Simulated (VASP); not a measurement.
# NbN in VASP: single point with PBE

Aim: the single point of NbN with PBE.

Everything below comes from runs of VASP 6.6.1. Logs are shortened: lines on timing, memory, paths and dates and some standing lists are left out, and cuts for length are marked.

## 1. The cell of the first run

The cell holds a slab with vacuum, 8 atoms: a = 3.126 Å, b = 3.126 Å, c = 28.812 Å, α = 90.00°, β = 90.00°, γ = 90.00°.

## 2. Single point, PBE

INCAR reads:

```
SYSTEM = NbN
PREC = Accurate
ENCUT = 520
EDIFF = 1E-6
ISMEAR = 1
SIGMA = 0.1
LREAL = .FALSE.
LASPH = .TRUE.
NELM = 120
ALGO = Normal
ISIF = 2
LWAVE = .FALSE.
LCHARG = .FALSE.
LDIPOL = .TRUE.
IDIPOL = 3
DIPOL = 0.5 0.5 0.323
GGA = PE
NBANDS = 46
GGA_COMPAT = .FALSE.
NELMDL = -8
```

KPOINTS reads:

```
regular mesh
0
G
  12 12 1
  0 0 0
```

POSCAR reads:

```
NbN
1.0
    3.1264326106      0.0000000000      0.0000000000
    0.0000000000      3.1264326106      0.0000000000
    0.0000000000      0.0000000000     28.8122508292
Nb N
4 4
Direct
    0.0000000000      0.0000000000      0.2082447510
    0.5000000000      0.5000000000      0.2867566862
    1.0000000000      1.0000000000      0.3576957865
    0.5000000000      0.5000000000      0.4437268572
    0.5000000000      0.5000000000      0.2082447510
    0.0000000000      1.0000000000      0.2797308545
    0.5000000000      0.5000000000      0.3658013693
    0.0000000000      1.0000000000      0.4347472854
```

Potentials or basis: VASP PAW PBE potentials, release 64 (Nb_sv, N).

Run with:

```bash
cat potpaw_PBE.64/Nb_sv/POTCAR potpaw_PBE.64/N/POTCAR > POTCAR
mpirun -np 1 vasp_std > vasp.out
```

OUTCAR:

```text
SYSTEM = NbN
   PREC = Accurate
   ENCUT = 520
   EDIFF = 1E-6
   ISMEAR = 1
   LREAL = .FALSE.
   LASPH = .TRUE.
   NELM = 120
   ISIF = 2
   GGA = PE
   NELMDL = -8

 ion  position               nearest neighbor table
   1  0.000  0.000  0.208-   6 2.06   5 2.21   5 2.21   5 2.21   5 2.21
   2  0.500  0.500  0.287-   6 2.22   6 2.22   6 2.22   6 2.22   5 2.26   7 2.28   3 3.01   3 3.01
                             3 3.01   3 3.01
   3  0.000  0.000  0.358-   8 2.22   7 2.22   7 2.22   7 2.22   7 2.22   6 2.25   2 3.01   2 3.01
                             2 3.01   2 3.01
   4  0.500  0.500  0.444-   8 2.23   8 2.23   8 2.23   8 2.23   7 2.25
   5  0.500  0.500  0.208-   1 2.21   1 2.21   1 2.21   1 2.21   2 2.26
   6  0.000  0.000  0.280-   1 2.06   2 2.22   2 2.22   2 2.22   2 2.22   3 2.25
   7  0.500  0.500  0.366-   3 2.22   3 2.22   3 2.22   3 2.22   4 2.25   2 2.28
   8  0.000  0.000  0.435-   3 2.22   4 2.23   4 2.23   4 2.23   4 2.23

  LATTYP: Found a simple tetragonal cell.
 ALAT       =     3.1264326106
 C/A-ratio  =     9.2156954644

  Lattice vectors:

 A1 = (   3.1264326106,   0.0000000000,   0.0000000000)
 A2 = (   0.0000000000,   3.1264326106,   0.0000000000)
 A3 = (   0.0000000000,   0.0000000000,  28.8122508292)

Analysis of symmetry for initial positions (statically):
=====================================================================
 Subroutine PRICEL returns:
 Original cell was already a primitive cell.

 Routine SETGRP: Setting up the symmetry group for a
 simple tetragonal supercell.

 Subroutine GETGRP returns: Found  8 space group operations
 (whereof  8 operations were pure point group operations)
 out of a pool of 16 trial point group operations.

The static configuration has the point symmetry C_4v.

Analysis of symmetry for dynamics (positions and initial velocities):
=====================================================================
 Subroutine PRICEL returns:
 Original cell was already a primitive cell.

 Routine SETGRP: Setting up the symmetry group for a
 simple tetragonal supercell.

 Subroutine GETGRP returns: Found  8 space group operations
 (whereof  8 operations were pure point group operations)
 out of a pool of 16 trial point group operations.

The dynamic configuration has the point symmetry C_4v.

 Subroutine INISYM returns: Found  8 space group operations
 (whereof  8 operations are pure point group operations),
 and found     1 'primitive' translations

----------------------------------------------------------------------------------------

                                     Primitive cell

  volume of cell :     281.6277

  direct lattice vectors                    reciprocal lattice vectors
     3.126432611  0.000000000  0.000000000     0.319853368  0.000000000  0.000000000
     0.000000000  3.126432611  0.000000000     0.000000000  0.319853368  0.000000000
     0.000000000  0.000000000 28.812250829     0.000000000  0.000000000  0.034707459

  length of vectors
     3.126432611  3.126432611 28.812250829     0.319853368  0.319853368  0.034707459

  position of ions in fractional coordinates (direct lattice)
     0.000000000  0.000000000  0.208244751
     0.500000000  0.500000000  0.286756686
     0.000000000  0.000000000  0.357695787
     0.500000000  0.500000000  0.443726857
     0.500000000  0.500000000  0.208244751
     0.000000000  0.000000000  0.279730855
     0.500000000  0.500000000  0.365801369
     0.000000000  0.000000000  0.434747285

  ion indices of the primitive-cell ions
   primitive index   ion index
                 1           1
                 2           2
                 3           3
                 4           4
                 5           5
                 6           6
                 7           7
                 8           8

----------------------------------------------------------------------------------------

 KPOINTS: regular mesh

Automatic generation of k-mesh.
 Grid dimensions read from file:
 generate k-points for:   12   12    1

 Generating k-lattice:

  Cartesian coordinates                     Fractional coordinates (reciprocal lattice)
     0.026654447  0.000000000  0.000000000     0.083333333  0.000000000  0.000000000
     0.000000000  0.026654447  0.000000000     0.000000000  0.083333333  0.000000000
     0.000000000  0.000000000  0.034707459     0.000000000  0.000000000  1.000000000

  Length of vectors
     0.026654447  0.026654447  0.034707459

  Shift w.r.t. Gamma in fractional coordinates (k-lattice)
     0.000000000  0.000000000  0.000000000

 Subroutine IBZKPT returns following result:
 ===========================================

 Found     28 irreducible k-points:

 Following reciprocal coordinates:
            Coordinates               Weight
  0.000000  0.000000  0.000000      1.000000
  0.083333  0.000000  0.000000      4.000000
  0.166667  0.000000  0.000000      4.000000
  0.250000  0.000000  0.000000      4.000000
  0.333333  0.000000  0.000000      4.000000
  0.416667  0.000000  0.000000      4.000000
[... 16 lines left out ...]
  0.333333  0.333333  0.000000      4.000000
  0.416667  0.333333  0.000000      8.000000
 [... further k-points ...]
   k-points           NKPTS =     28   k-points in BZ     NKDIM =     28   number of bands    NBANDS=     46
   number of dos      NEDOS =    301   number of ions     NIONS =      8
   total plane-waves  NPLWV = 124416
   dimension x,y,z NGX =    24 NGY =   24 NGZ =  216
   dimension x,y,z NGXF=    48 NGYF=   48 NGZF=  432
   ions per type =               4   4
   NGX,Y,Z   is equivalent  to a cutoff of  12.76, 12.76, 12.46 a.u.
   NGXF,Y,Z  is equivalent  to a cutoff of  25.52, 25.52, 24.93 a.u.
 SYSTEM =  NbN
   PREC   = accura    normal or accurate (medium, high low for compatibility)
   ISTART =      0    job   : 0-new  1-cont  2-samecut
   ICHARG =      2    charge: 1-file 2-atom 10-const
   ISPIN  =      1    spin polarized calculation?
   LNONCOLLINEAR =      F non collinear calculations
   LSORBIT =      F    spin-orbit coupling
   LASPH  =      T    aspherical Exc in radial PAW
   ENCUT  =  520.0 eV  38.22 Ry    6.18 a.u.   5.81  5.81 53.57*2*pi/ulx,y,z
   NELM   =    120;   NELMIN=  2; NELMDL= -8     # of ELM steps
   EDIFF  = 0.1E-05   stopping-criterion for ELM
   LREAL  =      F    real-space projection
   EDIFFG = 0.1E-04   stopping-criterion for IOM
   NSW    =      0    number of steps for IOM
   IBRION =     -1    ionic relax: 0-MD 1-quasi-New 2-CG
   NFREE  =      0    steps in history (QN), initial steepest desc. (CG)
   ISIF   =      2    stress and relaxation
   ISYM   =      2    0-nonsym 1-usesym 2-fastsym
   POTIM  = 0.5000    time-step for ionic-motion
   TEBEG  =    0.0;   TEEND  =   0.0 temperature during run
   PSTRESS=    0.0 pullay stress
   NELECT =      72.0000    total number of electrons
   NUPDOWN=      -1.0000    fix difference up-down
   EMIN   =  10.00;   EMAX   =-10.00  energy-range for DOS
   EFERMI =   0.00;   METHOD = LEGACY
   ISMEAR =     1;   SIGMA  =   0.10  broadening in eV -4-tet -1-fermi 0-gaus
   EFERMI_NEDOS =   21; number of points for ismear=-14 and -15
   IALGO  =     38    algorithm
   IMIX   =      4    mixing-type and parameters
     AMIX     =   0.40;   BMIX     =  1.00
     AMIX_MAG =   1.60;   BMIX_MAG =  1.00
  volume/ion in A,a.u.               =      35.20       237.56
  Fermi-wavevector in a.u.,A,eV,Ry     =   1.039028  1.963478 14.688564  1.079579
  Thomas-Fermi vector in A             =   2.173539
   LORBIT       =      0    0 simple, 1 ext, 2 COOP (PROOUT), +10 PAW based schemes
   GGA     = PE    functional components
   LHFCALC =     F    Hartree Fock is set to
   AEXX    =    0.0000 exact exchange contribution
   IVDW    =     0    specifies the selected vdW correction
   LEPSILON=     F    determine dielectric tensor
   LRPA    =     F    only Hartree local field effects (RPA)
 non-spin polarized calculation
 Methfessel and Paxton  Order N= 1 SIGMA  =   0.10
  energy-cutoff  :      520.00
  volume of cell :      281.63
 maximum number of plane-waves:      7664
 NGX is ok and might be reduce to    24
   NGX = 11   NGY = 11   NGZ =107

 dipolmoment           0.000000      0.000000     -0.029253 electrons x Angstroem

 number of electron      71.9999999 magnetization

 dipolmoment           0.000000      0.000000      0.039295 electrons x Angstroem

 Free energy of the ion-electron system (eV)
  ---------------------------------------------------
  ext. energy  EPLUGINS =         0.00000000
  ---------------------------------------------------
  free energy    TOTEN  =       -79.86386229 eV

  energy without entropy =      -79.86714660  energy(sigma->0) =      -79.86495706

 E-fermi :   1.7007     XC(G=0):  -4.8875

 val. band max:        1.7005283360   @ k =   0.4167   0.1667   0.0000
 cond. band min:       1.7442426962   @ k =   0.1667   0.1667   0.0000
 fundamental gap:      0.0437143603
 Fermi energy:         1.7007136600

 k-point     1 :       0.0000    0.0000    0.0000
  band No.  band energies     occupation
      1     -54.6803      2.00000
      2     -54.5048      2.00000
      3     -54.4494      2.00000
      4     -54.2902      2.00000
      5     -30.9871      2.00000
      6     -30.7919      2.00000
[... 38 lines left out ...]
     45       2.9591     -0.00000
     46       3.1490     -0.00000

 k-point     2 :       0.0833    0.0000    0.0000
  band No.  band energies     occupation
      1     -54.6773      2.00000
      2     -54.5017      2.00000
      3     -54.4456      2.00000
      4     -54.2892      2.00000
      5     -30.9821      2.00000
      6     -30.7963      2.00000
[... 1070 lines left out ...]
 k-point    24 :       0.4167    0.3333    0.0000
  band No.  band energies     occupation
      1     -54.6094      2.00000
      2     -54.4327      2.00000
      3     -54.3592      2.00000
      4     -54.2512      2.00000
      5     -30.9667      2.00000
      6     -30.9489      2.00000
[... 38 lines left out ...]
     45       4.4499      0.00000
     46       4.4771      0.00000

 [... further k-points ...]

------------------------ aborting loop because EDIFF is reached ----------------------------------------

 vacuum level on the upper side and lower side of the slab       (xc-potential included)         0.289        -0.472

  FORCE on cell =-STRESS in cart. coord.  units (eV):
  Direction    XX          YY          ZZ          XY          YZ          ZX
  --------------------------------------------------------------------------------------
  -------------------------------------------------------------------------------------
  Total       -8.8053282     -8.8053282     -2.5077376      0.0000000      0.0000000      0.0000000
  in kB      -50.0934336    -50.0934336    -14.2664965      0.0000000      0.0000000      0.0000000
  external PRESSURE =     -38.1511213 kB  Pullay stress =       0.0000000 kB

 VOLUME and BASIS-vectors are now :
 -----------------------------------------------------------------------------
  energy-cutoff  :      520.00
  volume of cell :      281.63
      direct lattice vectors                 reciprocal lattice vectors
     3.126432611  0.000000000  0.000000000     0.319853368  0.000000000  0.000000000
     0.000000000  3.126432611  0.000000000     0.000000000  0.319853368  0.000000000
     0.000000000  0.000000000 28.812250829     0.000000000  0.000000000  0.034707459

 POSITION                                       TOTAL-FORCE (eV/Angst)
 -----------------------------------------------------------------------------------
      0.00000      0.00000      6.00000         0.000000     -0.000000      1.328726
      1.56322      1.56322      8.26211         0.000000      0.000000     -0.646310
      0.00000      0.00000     10.30602         0.000000     -0.000000      0.790146
      1.56322      1.56322     12.78477        -0.000000     -0.000000     -2.512207
      1.56322      1.56322      6.00000         0.000000      0.000000     -1.023659
      0.00000      0.00000      8.05968         0.000000     -0.000000     -0.172578
      1.56322      1.56322     10.53956         0.000000      0.000000      0.775006
      0.00000      0.00000     12.52605        -0.000000     -0.000000      1.460875
 -----------------------------------------------------------------------------------
    total drift:                                0.000000     -0.000000     -0.000423

  FREE ENERGIE OF THE ION-ELECTRON SYSTEM (eV)
  ---------------------------------------------------
  free  energy   TOTEN  =       -79.8638622936 eV

  energy  without entropy=      -79.8671466019  energy(sigma->0) =      -79.86495706

 vacuum level on the upper side and lower side of the slab         5.567         4.816
```

Run time: 20 min. Hardware: 1 thread of Oxide Virtual Turin-like, shared host; peak memory 0.47 GiB.

Results:

* Free energy: -79.8639 eV
* Largest force: 2.512 eV/Å
* Band gap on the k mesh: zero (bands 36 and 37 overlap by 1.70 eV)

Forces on the atoms (eV/Å):
```
Nb   0.000  0.000  1.329
Nb   0.000  0.000 -0.646
Nb   0.000  0.000  0.790
Nb   0.000  0.000 -2.512
N    0.000  0.000 -1.024
N    0.000  0.000 -0.173
N    0.000  0.000  0.775
N    0.000  0.000  1.461
```

Levels at points of the mesh, in eV from the Fermi level:
```csv
k point,band 34,band 35,band 36,band 37,band 38,band 39
"(0.00, 0.00, 0.00)",-2.67,-2.67,-2.01,-0.77,-0.77,-0.51
"(0.50, 0.00, 0.00)",0.11,0.55,0.74,1.01,1.34,1.35
"(0.50, 0.50, 0.00)",-2.82,-0.74,-0.74,-0.15,-0.15,1.71
```

The gap in the log of VASP goes by the Fermi energy; the results here count the filled bands.